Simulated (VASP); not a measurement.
Here is a VASP 6.6.1 calculation.

Contents of INCAR:

```
PREC = Accurate ; ENCUT = 520
EDIFF = 1E-7 ; ISMEAR = -1
SIGMA = 0.1 ; LREAL = F
LASPH = T ; NELM = 60
ALGO = Normal ; ISIF = 2
LWAVE = F ; LCHARG = F
GGA = RP ; NBANDS = 36
```

Contents of KPOINTS:

```
Automatic mesh
0
Gamma
  15 15 4
```

POSCAR

```
Ru
1.0
    2.7234223836      0.0000000000      0.0000000000
   -1.3617111918      2.3585529694      0.0000000000
    0.0000000000      0.0000000000      8.7429667378
Ru
4
Direct
    0.0000000000      0.0000000000      1.0000000000
    0.0000000000      0.0000000000      0.5000000000
    0.3333333333      0.6666666667      0.2500000000
    0.6666666667      0.3333333333      0.7500000000
```

Potentials or basis: VASP PAW PBE potentials, release 64 (Ru_pv).

Run with:

```sh
$ cat potpaw_PBE.64/Ru_pv/POTCAR > POTCAR
$ mpirun -np 1 vasp_std > vasp.out
```

**Question.** Estimate the band gap on the k mesh.

**Answer.** Zero (bands 28 and 29 overlap by 2.65 eV).

**Question.** What does it give for the pressure?

**Answer.** -0.2 GPa.

Stress tensor (GPa, compression positive):
```
-0.61  0.00  0.00
 0.00 -0.61  0.00
 0.00  0.00  0.48
```

Caveat: the PAW data sets were made with another functional, which shifts forces and pressure a little.

The RPBE single point behind this (4 atoms in its input) took 2.2 min (wall time) on one MPI rank of Intel Xeon Platinum 8259CL (Skylake/Cascade Lake). The host was shared with other jobs.
